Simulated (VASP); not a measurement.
## ReS2: single point with LDA

The system is ReS2, a sheet with vacuum.

```
CELL_PARAMETERS angstrom
6.29701 -0.00734 0.00000
3.08578 5.60444 0.00000
0.00000 0.00000 23.00000
ATOMIC_POSITIONS crystal
Re 0.25991 0.17853 0.36673
Re 0.38264 0.55278 0.37138
Re 0.83327 0.15144 0.36844
Re 0.80929 0.58018 0.36962
Re 0.15341 0.90699 0.62862
Re 0.27614 0.28125 0.63327
Re 0.72676 0.87960 0.63038
Re 0.70279 0.30833 0.63156
S 0.00514 0.76978 0.31804
S 0.46624 0.80119 0.31082
S 0.17616 0.92999 0.42715
S 0.13696 0.47125 0.43683
S 0.63750 0.96192 0.41987
S 0.96607 0.30751 0.29367
S 0.67617 0.42491 0.44452
S 0.50554 0.26030 0.30138
S 0.89856 0.49786 0.58013
S 0.35990 0.52979 0.57285
S 0.06982 0.65859 0.68918
S 0.03051 0.19948 0.69862
S 0.53091 0.69000 0.68196
S 0.85989 0.03487 0.55548
S 0.56999 0.15227 0.70633
S 0.39909 0.98853 0.56317
```

```
Program                : VASP 6.6.1
Task                   : single point
Functional             : LDA
Potentials or basis    : VASP PAW LDA potentials, release 64 (Re, S)
Cutoff                 : 520 eV
k mesh                 : 6 × 6 × 1
Occupations            : gaussian, width 0.01 eV
Spin                   : no spin polarisation
Dipole correction      : no
Further INCAR settings : LREAL = Auto; ALGO = Normal; EDIFF = 1e-06; NBANDS = 94
```

```json
{"Largest force": "0.170 eV/Å", "Band gap on the k mesh": "1.36 eV"}
```

Forces on the atoms (eV/Å):
```
Re   0.021 -0.024 -0.015
Re  -0.021  0.022  0.017
Re  -0.013 -0.041 -0.011
Re   0.015  0.045  0.009
Re   0.021 -0.022 -0.017
Re  -0.021  0.024  0.015
Re  -0.015 -0.045 -0.009
Re   0.013  0.041  0.011
S    0.007  0.010 -0.071
S   -0.005  0.047 -0.092
S    0.005 -0.046  0.090
S    0.001  0.035  0.126
S   -0.006 -0.008  0.067
S    0.001  0.000 -0.167
S   -0.001 -0.006  0.170
S   -0.002 -0.035 -0.129
S    0.006  0.008 -0.067
S   -0.005  0.046 -0.090
S    0.005 -0.047  0.092
S    0.002  0.035  0.129
S   -0.007 -0.010  0.071
S    0.001  0.006 -0.170
S   -0.001  0.000  0.167
S   -0.001 -0.035 -0.126
```

Levels at points of the mesh, in eV from the valence-band top:
| k point | band 73 | band 74 | band 75 | band 76 | band 77 | band 78 | band 79 | band 80 |
| --- | --- | --- | --- | --- | --- | --- | --- | --- |
| (0.00, 0.00, 0.00) | -0.38 | -0.25 | -0.16 | 0.00 | 1.36 | 1.45 | 1.96 | 2.04 |
| (0.50, 0.00, 0.00) | -0.50 | -0.48 | -0.41 | -0.39 | 1.63 | 1.66 | 1.94 | 1.96 |
| (0.00, 0.50, 0.00) | -0.42 | -0.36 | -0.19 | -0.19 | 1.61 | 1.67 | 1.83 | 1.95 |
| (0.50, 0.50, 0.00) | -0.51 | -0.51 | -0.47 | -0.39 | 1.61 | 1.71 | 1.77 | 1.84 |

Run time: 5.6 min on 1 × NVIDIA H100 80GB with 1 thread of AMD EPYC 7R13 Processor (Zen 3), with other jobs on the host, peak memory 2.2 GiB.

Caveat: spin-orbit coupling is left out, which moves the levels of the heavy elements.
